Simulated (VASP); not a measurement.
**RaTe: single point with PBE**

RaTe:

```
Ra Te
1.0
    -0.00523    4.03180    4.03131
     4.02661    0.00704    4.01905
     8.03756    8.02340    0.02974
Ra Te
2 2
Direct
  0.98671 0.99501 0.99855
  0.98709 0.99624 0.49818
  0.23849 0.24424 0.12234
  0.23886 0.24605 0.62225
```

```
Program             : VASP 6.6.1
Task                : single point
Functional          : PBE
Potentials or basis : VASP PAW PBE potentials, release 64 (Ra_sv, Te)
Cutoff              : 520 eV
k mesh              : 6 × 6 × 3
Occupations         : gaussian, width 0.05 eV
Spin                : no spin polarisation
```

| Item | Value |
| --- | --- |
| Pressure | 0.0 GPa |
| Largest force | 0.011 eV/Å |
| Band gap on the k mesh | 2.09 eV |

Forces in eV/Å, atoms in the order of the input:
```
Ra  -0.006 -0.006  0.000
Ra   0.010  0.005 -0.001
Te   0.000  0.000  0.007
Te  -0.004  0.002 -0.006
```

Levels at points of the mesh, in eV from the valence-band top:
```csv
k point,band 14,band 15,band 16,band 17,band 18,band 19
"(0.00, 0.00, 0.00)",-0.46,-0.28,-0.28,2.09,3.99,4.05
"(0.50, 0.00, 0.00)",-0.27,-0.01,-0.01,3.01,3.80,3.99
"(0.00, 0.50, 0.00)",-0.28,-0.01,0.00,3.01,3.80,3.99
"(0.50, 0.50, 0.00)",-0.27,-0.01,0.00,3.01,3.80,3.99
```

Wall time 6.1 min on 1 thread of Intel(R) Xeon(R) Platinum 8375C CPU @ 2.90GHz (Ice Lake), on a shared host, peak memory 0.63 GiB.

Caveat: spin-orbit coupling is left out, which moves the levels of the heavy elements. A k mesh can miss the band edges.
